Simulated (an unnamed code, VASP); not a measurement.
La3S3O in VASP and in the unnamed code

```
La S O
1.0
     4.10483    0.00000    0.00000
    -2.05241    3.55489    0.00000
     0.00000    0.00000   27.37895
La S O
3 3 1
Direct
  0.33333 0.66667 0.31046
  0.00000 0.00000 0.43287
  0.66667 0.33333 0.56503
  0.66667 0.33333 0.37166
  0.33333 0.66667 0.49643
  0.00000 0.00000 0.61298
  0.25000 0.50000 0.58594
```

Alike in both runs: task single point; functional PBEsol; k mesh 9 × 9 × 1; occupations gaussian, width 0.1 eV; no spin polarisation.

|  | VASP | unnamed code |
| --- | --- | --- |
| version | VASP 6.6.1 | unnamed code |
| potentials or method | VASP PAW PBE potentials, release 64 (La, S, O) | scalar-relativistic, plane waves, PAW |
| plane-wave cutoff (eV) | 520 | 420 |
| valence electrons in the cell | 57 | 57 |

VASP gave:

* gap on the k mesh at the Fermi level (eV): none
* rms of the force components (eV/Å): 0.968
* work function, face that differs most (eV): 4.80

Problem. Which values does the unnamed code return?

Solution. gap on the k mesh at the Fermi level (eV): none; rms of the force components (eV/Å): 0.969; work function, face that differs most (eV): 4.82.

VASP's potentials were made for PBE, not for PBEsol. A gap of «none» marks a metal or a gap that the smearing closes. The functional is the same, so the differences come from potentials, cutoffs and numerics. The unnamed code's warnings: xc potential rough in thin density.

Neither program's run includes spin-orbit coupling.

Cost of the runs:

|  | VASP | unnamed code |
| --- | --- | --- |
| wall time | not given | 9.2 s |
| run on | 1 core | 2 threads |
| processor | AMD EPYC 9R45 (Zen 5) | AMD EPYC 9R45 (Zen 5) |
| launch command | `mpirun -np 1 vasp_std > vasp.out` | `dft run input.yaml --threads 2 --pin off --max-ram 5632MiB --backend cpu --events-out ev --progress --plain --runs-dir out` |

Each time is that of a single run on a shared host, so it is rough. A time includes anything else that the run computed. The unnamed code was a development build.
